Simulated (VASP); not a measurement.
# Rh (Fm-3m) in VASP: notebook, part 2 of 2

VASP 6.6.1. The steps go on from the part before.

### 4 Single point, LDA, collinear spin, ferromagnetic start (14.02 Å³/atom)

File INCAR:

```
ALGO = Normal
EDIFF = 1E-6
ENCUT = 520
ISIF = 2
ISMEAR = 0
ISPIN = 2
LASPH = T
LCHARG = F
LMAXMIX = 4
LORBIT = 11
LREAL = F
LWAVE = F
MAGMOM = 0.875
NBANDS = 18
NELM = 150
NUPDOWN = 0.875
PREC = Accurate
SIGMA = 0.15
```

File KPOINTS:

```
k-points
0
Gamma
  22 22 22
```

File POSCAR:

```
Rh
1.0
    0.0000000000      1.9138416690      1.9138416690
    1.9138416690      0.0000000000      1.9138416690
    1.9138416690      1.9138416690      0.0000000000
Rh
1
Direct
    0.0000000000      0.0000000000      0.0000000000
```

Potentials or basis: VASP PAW LDA potentials, release 64 (Rh_pv).

The run is started by

```console
> cat potpaw_LDA.64/Rh_pv/POTCAR > POTCAR
> mpirun -np 1 vasp_std > vasp.out
```

OUTCAR:

```text
EDIFF = 1E-6
   ENCUT = 520
   ISIF = 2
   ISMEAR = 0
   ISPIN = 2
   LASPH = T
   LORBIT = 11
   LREAL = F
   NELM = 150
   NUPDOWN = 0.875
   PREC = Accurate

 ion  position               nearest neighbor table
   1  0.000  0.000  0.000-

  LATTYP: Found a face centered cubic cell.
 ALAT       =     3.8276833380

  Lattice vectors:

 A1 = (   0.0000000000,   1.9138416690,   1.9138416690)
 A2 = (   1.9138416690,   0.0000000000,   1.9138416690)
 A3 = (   1.9138416690,   1.9138416690,   0.0000000000)

Analysis of symmetry for initial positions (statically):
=====================================================================
 Subroutine PRICEL returns:
 Original cell was already a primitive cell.

 Routine SETGRP: Setting up the symmetry group for a
 face centered cubic supercell.

 Subroutine GETGRP returns: Found 48 space group operations
 (whereof 48 operations were pure point group operations)
 out of a pool of 48 trial point group operations.

The static configuration has the point symmetry O_h .

Analysis of symmetry for dynamics (positions and initial velocities):
=====================================================================
 Subroutine PRICEL returns:
 Original cell was already a primitive cell.

 Routine SETGRP: Setting up the symmetry group for a
 face centered cubic supercell.

 Subroutine GETGRP returns: Found 48 space group operations
 (whereof 48 operations were pure point group operations)
 out of a pool of 48 trial point group operations.

The dynamic configuration has the point symmetry O_h .

Analysis of structural, dynamic, and magnetic symmetry:
=====================================================================
 Subroutine PRICEL returns:
 Original cell was already a primitive cell.

 Routine SETGRP: Setting up the symmetry group for a
 face centered cubic supercell.

 Subroutine GETGRP returns: Found 48 space group operations
 (whereof 48 operations were pure point group operations)
 out of a pool of 48 trial point group operations.

The overall configuration has the point symmetry O_h .

 Subroutine INISYM returns: Found 48 space group operations
 (whereof 48 operations are pure point group operations),
 and found     1 'primitive' translations

----------------------------------------------------------------------------------------

                                     Primitive cell

  volume of cell :      14.0200

  direct lattice vectors                    reciprocal lattice vectors
     0.000000000  1.913841669  1.913841669    -0.261254632  0.261254632  0.261254632
     1.913841669  0.000000000  1.913841669     0.261254632 -0.261254632  0.261254632
     1.913841669  1.913841669  0.000000000     0.261254632  0.261254632 -0.261254632

  length of vectors
     2.706580845  2.706580845  2.706580845     0.452506295  0.452506295  0.452506295

  position of ions in fractional coordinates (direct lattice)
     0.000000000  0.000000000  0.000000000

  ion indices of the primitive-cell ions
   primitive index   ion index
                 1           1

----------------------------------------------------------------------------------------

 KPOINTS: k-points

Automatic generation of k-mesh.
[... 50 lines left out ...]
   total plane-waves  NPLWV =   8000
   dimension x,y,z NGX =    20 NGY =   20 NGZ =   20
   dimension x,y,z NGXF=    40 NGYF=   40 NGZF=   40
   ions per type =               1
   NGX,Y,Z   is equivalent  to a cutoff of  12.28, 12.28, 12.28 a.u.
   NGXF,Y,Z  is equivalent  to a cutoff of  24.57, 24.57, 24.57 a.u.
 SYSTEM =  unknown system
   PREC   = accura    normal or accurate (medium, high low for compatibility)
   ISTART =      0    job   : 0-new  1-cont  2-samecut
   ICHARG =      2    charge: 1-file 2-atom 10-const
   ISPIN  =      2    spin polarized calculation?
   LNONCOLLINEAR =      F non collinear calculations
   LSORBIT =      F    spin-orbit coupling
   LASPH  =      T    aspherical Exc in radial PAW
   ENCUT  =  520.0 eV  38.22 Ry    6.18 a.u.   5.03  5.03  5.03*2*pi/ulx,y,z
   NELM   =    150;   NELMIN=  2; NELMDL= -5     # of ELM steps
   EDIFF  = 0.1E-05   stopping-criterion for ELM
   LREAL  =      F    real-space projection
   EDIFFG = 0.1E-04   stopping-criterion for IOM
   NSW    =      0    number of steps for IOM
   IBRION =     -1    ionic relax: 0-MD 1-quasi-New 2-CG
   NFREE  =      0    steps in history (QN), initial steepest desc. (CG)
   ISIF   =      2    stress and relaxation
   ISYM   =      2    0-nonsym 1-usesym 2-fastsym
   POTIM  = 0.5000    time-step for ionic-motion
   TEBEG  =    0.0;   TEEND  =   0.0 temperature during run
   PSTRESS=    0.0 pullay stress
   NELECT =      15.0000    total number of electrons
   NUPDOWN=       0.8750    fix difference up-down
   EMIN   =  10.00;   EMAX   =-10.00  energy-range for DOS
   EFERMI =   0.00;   METHOD = LEGACY
   ISMEAR =     0;   SIGMA  =   0.15  broadening in eV -4-tet -1-fermi 0-gaus
   EFERMI_NEDOS =   21; number of points for ismear=-14 and -15
   IALGO  =     38    algorithm
   IMIX   =      4    mixing-type and parameters
     AMIX     =   0.40;   BMIX     =  1.00
     AMIX_MAG =   1.60;   BMIX_MAG =  1.00
  volume/ion in A,a.u.               =      14.02        94.61
  Fermi-wavevector in a.u.,A,eV,Ry     =   1.674387  3.164133 38.144923  2.803573
  Thomas-Fermi vector in A             =   2.759192
   LORBIT       =     11    0 simple, 1 ext, 2 COOP (PROOUT), +10 PAW based schemes
   GGA     = CA    functional components
   LHFCALC =     F    Hartree Fock is set to
   AEXX    =    0.0000 exact exchange contribution
   IVDW    =     0    specifies the selected vdW correction
   LEPSILON=     F    determine dielectric tensor
   LRPA    =     F    only Hartree local field effects (RPA)
 spin polarized calculation
 Gauss-broadening in eV      SIGMA  =   0.15
  energy-cutoff  :      520.00
  volume of cell :       14.02
 maximum number of plane-waves:       388
   NGX =  9   NGY =  9   NGZ =  9

 number of electron      15.0000004 magnetization       0.8750000

 Free energy of the ion-electron system (eV)
  ---------------------------------------------------
  ext. energy  EPLUGINS =         0.00000000
  ---------------------------------------------------
  free energy    TOTEN  =        -8.50284903 eV

  energy without entropy =       -8.48316387  energy(sigma->0) =       -8.49300645

 E-fermi :  10.9677     XC(G=0): -14.2210

 val. band max:       11.5994986103   @ k =  -0.4091   0.3182   0.0909
 cond. band min:      10.9796099039   @ k =   0.5000   0.3182   0.0000
 fundamental gap:     -0.6198887064
 Fermi energy:        11.6089546018

 spin component 1

 k-point     1 :       0.0000    0.0000    0.0000
  band No.  band energies     occupation
      1     -35.0296      1.00000
      2     -35.0296      1.00000
      3     -35.0296      1.00000
      4       3.3682      1.00000
      5       8.1206      1.00000
      6       8.1206      1.00000
[... 493 lines left out ...]
     17      43.0327      0.00000
     18      49.1863      0.00000

 [... further k-points ...]

 spin component 2

 k-point     1 :       0.0000    0.0000    0.0000
  band No.  band energies     occupation
      1     -34.4032      1.00000
      2     -34.4032      1.00000
      3     -34.4032      1.00000
      4       3.5625      1.00000
      5       8.6365      1.00000
      6       8.6365      1.00000
[... 493 lines left out ...]
     17      43.2477      0.00000
     18      49.5205      0.00000

 [... further k-points ...]

------------------------ aborting loop because EDIFF is reached ----------------------------------------

  FORCE on cell =-STRESS in cart. coord.  units (eV):
  Direction    XX          YY          ZZ          XY          YZ          ZX
  --------------------------------------------------------------------------------------
  -------------------------------------------------------------------------------------
  Total       -0.8486073     -0.8486073     -0.8486073      0.0000000      0.0000000     -0.0000000
  in kB      -96.9771330    -96.9771330    -96.9771330      0.0000000      0.0000000     -0.0000000
  external PRESSURE =     -96.9771330 kB  Pullay stress =       0.0000000 kB

 VOLUME and BASIS-vectors are now :
 -----------------------------------------------------------------------------
  energy-cutoff  :      520.00
  volume of cell :       14.02
      direct lattice vectors                 reciprocal lattice vectors
     0.000000000  1.913841669  1.913841669    -0.261254632  0.261254632  0.261254632
     1.913841669  0.000000000  1.913841669     0.261254632 -0.261254632  0.261254632
     1.913841669  1.913841669  0.000000000     0.261254632  0.261254632 -0.261254632

 POSITION                                       TOTAL-FORCE (eV/Angst)
 -----------------------------------------------------------------------------------
      0.00000      0.00000      0.00000         0.000000     -0.000000      0.000000
 -----------------------------------------------------------------------------------
    total drift:                                0.000000     -0.000000      0.000000

  FREE ENERGIE OF THE ION-ELECTRON SYSTEM (eV)
  ---------------------------------------------------
  free  energy   TOTEN  =        -8.5028490344 eV

  energy  without entropy=       -8.4831638683  energy(sigma->0) =       -8.49300645

 total charge

# of ion       s       p       d       tot
------------------------------------------
    1        0.408   6.289   7.058  13.755

 magnetization (x)

# of ion       s       p       d       tot
------------------------------------------
    1        0.002   0.006   0.846   0.855
```

OSZICAR:

```text
N       E                     dE             d eps       ncg     rms          rms(c)
DAV:   1     0.131524746995E+03    0.13152E+03   -0.79251E+03 23856   0.888E+02
DAV:   2    -0.647336700557E+01   -0.13800E+03   -0.13075E+03 25330   0.296E+02
DAV:   3    -0.902731844125E+01   -0.25540E+01   -0.25376E+01 26782   0.423E+01
DAV:   4    -0.903583881727E+01   -0.85204E-02   -0.85197E-02 26084   0.249E+00
DAV:   5    -0.903588771495E+01   -0.48898E-04   -0.48896E-04 25662   0.169E-01    0.108E+01
DAV:   6    -0.852426096253E+01    0.51163E+00   -0.53618E-01 24532   0.100E+01    0.378E+00
DAV:   7    -0.850690652391E+01    0.17354E-01   -0.11110E-02 25710   0.119E+00    0.194E+00
DAV:   8    -0.850024055027E+01    0.66660E-02   -0.45217E-03 25444   0.647E-01    0.741E-01
DAV:   9    -0.850284291255E+01   -0.26024E-02   -0.59906E-04 25418   0.266E-01    0.777E-02
DAV:  10    -0.850284684221E+01   -0.39297E-05   -0.33628E-05 25004   0.538E-02    0.144E-02
DAV:  11    -0.850284857579E+01   -0.17336E-05   -0.25774E-06 22418   0.160E-02    0.157E-02
DAV:  12    -0.850284903442E+01   -0.45863E-06   -0.41851E-07 15000   0.721E-03
   1 F= -.85028490E+01 E0= -.84930065E+01  d E =-.196852E-01  mag=     0.8750
```

stdout:

```text
POSCAR found type information on POSCAR Rh
 POSCAR found :  1 types and       1 ions
 scaLAPACK will be used
 LDA part: xc-table for (Slater(with rela. corr.)+CA(PZ))
 , standard interpolation
 POSCAR, INCAR and KPOINTS ok, starting setup
 FFT: planning ... GRIDC
 FFT: planning ... GRID_SOFT
 FFT: planning ... GRID
 WAVECAR not read
 entering main loop
```

It took 44 s on 1 thread of Intel Xeon 6975P-C (Granite Rapids), shared host; peak memory 0.21 GiB.

Results:

```
Free energy                                           : -8.5028 eV
Pressure                                              : -9.7 GPa
Net moment                                            : 0.88 μB per cell
Site moments                                          : Rh +0.85 μB
Valence electrons inside the program's atomic spheres : Rh 13.76
```

Caveat: the cell stands under tension; the total moment is fixed, so each spin has its own Fermi level and the state may be an excited one.

### 5 Single point, LDA, collinear spin, ferromagnetic start (14.81 Å³/atom)

This run uses another cell than the first one, of 14.81 Å³/atom.

File INCAR:

```
SYSTEM = Rh
PREC = Accurate ; ENCUT = 520
EDIFF = 1E-6 ; ISMEAR = 0
SIGMA = 0.15 ; LREAL = .FALSE.
LASPH = .TRUE. ; NELM = 150
ALGO = Normal ; ISIF = 2
LWAVE = .FALSE. ; LCHARG = .FALSE.
ISPIN = 2 ; MAGMOM = 0.75
LORBIT = 11 ; NUPDOWN = 0.75
LMAXMIX = 4 ; GGA = CA
NBANDS = 18
```

File KPOINTS:

```
regular mesh
0
G
  22 22 22
  0 0 0
```

File POSCAR:

```
Rh
1.0
    0.0000000000      1.9493094202      1.9493094202
    1.9493094202      0.0000000000      1.9493094202
    1.9493094202      1.9493094202      0.0000000000
Rh
1
Direct
    0.0000000000      0.0000000000      0.0000000000
```

Potentials or basis: VASP PAW LDA potentials, release 64 (Rh_pv).

The run is started by

```console
> cat potpaw_LDA.64/Rh_pv/POTCAR > POTCAR
> mpirun -np 1 vasp_std > vasp.out
```

OUTCAR:

```text
SYSTEM = Rh
   PREC = Accurate
   ENCUT = 520
   EDIFF = 1E-6
   ISMEAR = 0
   LREAL = .FALSE.
   LASPH = .TRUE.
   NELM = 150
   ISIF = 2
   ISPIN = 2
   LORBIT = 11
   NUPDOWN = 0.75
   GGA = CA

 ion  position               nearest neighbor table
   1  0.000  0.000  0.000-

  LATTYP: Found a face centered cubic cell.
 ALAT       =     3.8986188404

  Lattice vectors:

 A1 = (   0.0000000000,   1.9493094202,   1.9493094202)
 A2 = (   1.9493094202,   0.0000000000,   1.9493094202)
 A3 = (   1.9493094202,   1.9493094202,   0.0000000000)

Analysis of symmetry for initial positions (statically):
=====================================================================
 Subroutine PRICEL returns:
 Original cell was already a primitive cell.

 Routine SETGRP: Setting up the symmetry group for a
 face centered cubic supercell.

 Subroutine GETGRP returns: Found 48 space group operations
 (whereof 48 operations were pure point group operations)
 out of a pool of 48 trial point group operations.

[... 188 lines left out ...]
      3     -35.8818      1.00000
      4       2.8114      1.00000
      5       7.4198      1.00000
      6       7.4198      1.00000
[... 493 lines left out ...]
     17      41.0807      0.00000
     18      46.9717      0.00000

 [... further k-points ...]

 spin component 2

 k-point     1 :       0.0000    0.0000    0.0000
  band No.  band energies     occupation
      1     -35.3449      1.00000
      2     -35.3449      1.00000
      3     -35.3449      1.00000
      4       2.9688      1.00000
      5       7.8607      1.00000
      6       7.8607      1.00000
[... 493 lines left out ...]
     17      41.2585      0.00000
     18      47.2451      0.00000

 [... further k-points ...]

------------------------ aborting loop because EDIFF is reached ----------------------------------------

  FORCE on cell =-STRESS in cart. coord.  units (eV):
  Direction    XX          YY          ZZ          XY          YZ          ZX
  --------------------------------------------------------------------------------------
  -------------------------------------------------------------------------------------
  Total       -2.0965836     -2.0965836     -2.0965836      0.0000000      0.0000000     -0.0000000
  in kB     -226.7516294   -226.7516294   -226.7516294      0.0000000      0.0000000     -0.0000000
  external PRESSURE =    -226.7516294 kB  Pullay stress =       0.0000000 kB

 VOLUME and BASIS-vectors are now :
 -----------------------------------------------------------------------------
  energy-cutoff  :      520.00
  volume of cell :       14.81
      direct lattice vectors                 reciprocal lattice vectors
     0.000000000  1.949309420  1.949309420    -0.256501095  0.256501095  0.256501095
     1.949309420  0.000000000  1.949309420     0.256501095 -0.256501095  0.256501095
     1.949309420  1.949309420  0.000000000     0.256501095  0.256501095 -0.256501095

 POSITION                                       TOTAL-FORCE (eV/Angst)
 -----------------------------------------------------------------------------------
      0.00000      0.00000      0.00000         0.000000      0.000000      0.000000
 -----------------------------------------------------------------------------------
    total drift:                               -0.000000      0.000000      0.000000

  FREE ENERGIE OF THE ION-ELECTRON SYSTEM (eV)
  ---------------------------------------------------
  free  energy   TOTEN  =        -8.4557356838 eV

  energy  without entropy=       -8.4340131933  energy(sigma->0) =       -8.44487444

 total charge

# of ion       s       p       d       tot
------------------------------------------
    1        0.386   6.256   7.022  13.663

 magnetization (x)

# of ion       s       p       d       tot
------------------------------------------
    1        0.001   0.004   0.731   0.735
```

Wall time 50 s (1 thread of Intel Xeon 6975P-C (Granite Rapids), shared host); peak memory 0.23 GiB.

What came out:

```
Free energy                                           : -8.4557 eV
Pressure                                              : -22.7 GPa
Net moment                                            : 0.75 μB per cell
Site moments                                          : Rh +0.73 μB
Valence electrons inside the program's atomic spheres : Rh 13.66
```

Caveat: the cell stands under tension; the total moment is fixed, so each spin has its own Fermi level and the state may be an excited one.

### 6 Overview

| spin | fixed moment (μB) | cell | pressure (GPa) | moment (μB) |
| --- | --- | --- | --- | --- |
| collinear | 0.125 | a = 2.707 Å, angles 60.0°, 1 atom | -15.1 | 0.12 |
| collinear, ferromagnetic start | 0.375 | a = 2.707 Å, angles 60.0°, 1 atom | -14.1 | 0.38 |
| collinear, ferromagnetic start | 0.875 | a = 2.707 Å, angles 60.0°, 1 atom | -9.7 | 0.88 |
| collinear, ferromagnetic start | 0.75 | a = 2.757 Å, angles 60.0°, 1 atom | -22.7 | 0.75 |

Alike in all rows: task single point; level LDA; potentials or basis VASP PAW LDA potentials, release 64 (Rh_pv); k mesh 22 × 22 × 22; cutoff (eV) 520; smearing gaussian 0.15 eV.

Caveats: the cell stands under tension; the total moment is fixed, so each spin has its own Fermi level and the state may be an excited one.

Total energies depend on the potentials used, so only differences within one code and one set of settings carry meaning.
